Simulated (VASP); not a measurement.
Ta, 1 atom in the cell. The typed cell holds 1 atom: a = 2.744 Å, b = 2.744 Å, c = 2.912 Å, α = 71.80°, β = 71.80°, γ = 109.47°. 

| Quantity | Value |
| --- | --- |
| Program | VASP 6.6.1 |
| Task | single point |
| Functional | r2SCAN |
| Potentials or basis | VASP PAW PBE potentials, release 64 (Ta_pv) |
| Cutoff | 550 eV |
| k mesh | 13 × 13 × 14 |
| Occupations | gaussian, width 0.1 eV |
| Spin | no spin polarisation |
| Dipole correction | no |
| Further INCAR settings | ALGO = Normal; EDIFF = 1e-06; NBANDS = 12 |

Potentials or basis: VASP PAW PBE potentials, release 64 (Ta_pv).

Run with:

```bash
$ cat potpaw_PBE.64/Ta_pv/POTCAR > POTCAR
$ cp INCAR.step1 INCAR
$ mpirun -np 1 vasp_std > vasp.out
$ cp INCAR.step2 INCAR
$ mpirun -np 1 vasp_std > vasp.out
```

Hardware: 1 thread of Intel Xeon 8481C, with other jobs on the host.

Question: How long does it take, and how much memory?

Answer: It took 9.4 min on 1 thread of Intel Xeon 8481C, on a shared host, peak memory 0.26 GiB. Counts: k points 644.
